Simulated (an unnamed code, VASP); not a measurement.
# Y2Be2N: VASP beside the unnamed code

```
Y Be N
1.0
    -1.41775    3.20589    4.26680
     1.41775   -3.20589    4.26680
     1.41775    3.20589   -4.26680
Y Be N
2 2 1
Direct
  0.69622 0.19622 0.50000
  0.30378 0.80378 0.50000
  0.82881 0.50000 0.32881
  0.17119 0.50000 0.67119
  0.00000 0.00000 0.00000
```

Change from the starting cell: species swapped into the Pr2Ni2Sn type (Immm, No. 71).

Alike in both runs: functional PBE; k mesh 6 × 6 × 6; occupations gaussian, width 0.1 eV; no spin polarisation.

The unnamed code relaxed the structure, and its values are those at the end. VASP's run is a single point on that final structure, the one shown.

```csv
,VASP,unnamed code
version,VASP 6.6.1,unnamed code
potentials or method,"VASP PAW PBE potentials, release 64 (Y_sv, Be, N)","scalar-relativistic, plane waves, PAW"
plane-wave cutoff (eV),520,420
valence electrons in the cell,31,31
```

The unnamed code gave:

```
gap on the k mesh at the Fermi level (eV) : none
pressure (GPa)                            : -0.2
rms of the force components (eV/Å)        : 0.011
```

Q: What did VASP give for the same quantities?

A: gap on the k mesh at the Fermi level (eV): none; pressure (GPa): -0.2; rms of the force components (eV/Å): 0.005.

A gap of «none» marks a metal or a gap that the smearing closes.

The k mesh is coarse, so the values compare programs but aren't converged.

Run times:

|  | VASP | unnamed code |
| --- | --- | --- |
| wall time | not given | 34 s |
| run on | 1 core | 1 thread |
| processor | AMD EPYC 7R43 (Zen 3) | Intel Xeon 6975P-C (Granite Rapids) |
| launch command | `mpirun -np 1 vasp_std > vasp.out` | `dft run input.yaml --threads 1 --pin off --max-ram 2560MiB --backend cpu --events-out ev --progress --plain --runs-dir out` |

Each time is that of a single run on a shared host, so it is rough. The unnamed code's time covers its whole relaxation, of 15 steps. The unnamed code was a development build. These times show the scale of the cost.
